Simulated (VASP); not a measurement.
A run of VASP 6.6.1:

The input POSCAR:

```
MgSe
1.0
    0.0000000000      2.7362693762      2.7362693762
    2.7362693762      0.0000000000      2.7362693762
    2.7362693762      2.7362693762      0.0000000000
Mg Se
1 1
Direct
    0.0000000000      0.0000000000      0.0000000000
    0.5000000000      0.5000000000      0.5000000000
```

File INCAR.step1:

```
SYSTEM = MgSe
PREC = Accurate
ENCUT = 660
ISMEAR = 0
SIGMA = 0.01
LREAL = .False.
LASPH = .True.
NELM = 120
NBANDS = 11
GGA = PE
ALGO = Normal
EDIFF = 1E-5
LWAVE = .True.
LCHARG = .False.
GGA_COMPAT = .False.
```

INCAR.step2

```
SYSTEM = MgSe
PREC = Accurate
ENCUT = 660
EDIFF = 1E-6
ISMEAR = 0
SIGMA = 0.01
LREAL = .False.
LASPH = .True.
NELM = 120
ALGO = Normal
ISIF = 2
LWAVE = .False.
LCHARG = .False.
METAGGA = R2SCAN
LMIXTAU = .True.
NBANDS = 11
ISTART = 1
GGA_COMPAT = .False.
```

KPOINTS

```
regular mesh
0
Gamma
  4 4 4
  0 0 0
```

Potentials or basis: VASP PAW PBE potentials, release 64 (Mg, Se).

Run with:

```console
$ cat potpaw_PBE.64/Mg/POTCAR potpaw_PBE.64/Se/POTCAR > POTCAR
$ cp INCAR.step1 INCAR
$ mpirun -np 1 vasp_std > vasp.out
$ cp INCAR.step2 INCAR
$ mpirun -np 1 vasp_std > vasp.out
```

Hardware: 1 thread of Intel(R) Xeon(R) 6975P-C (Granite Rapids), on a shared host.

Q: Estimate the wall time of this run.

A: Wall time 14 s on 1 thread of Intel(R) Xeon(R) 6975P-C (Granite Rapids), with other jobs on the host, peak memory 0.18 GiB. Counts: k points 8.
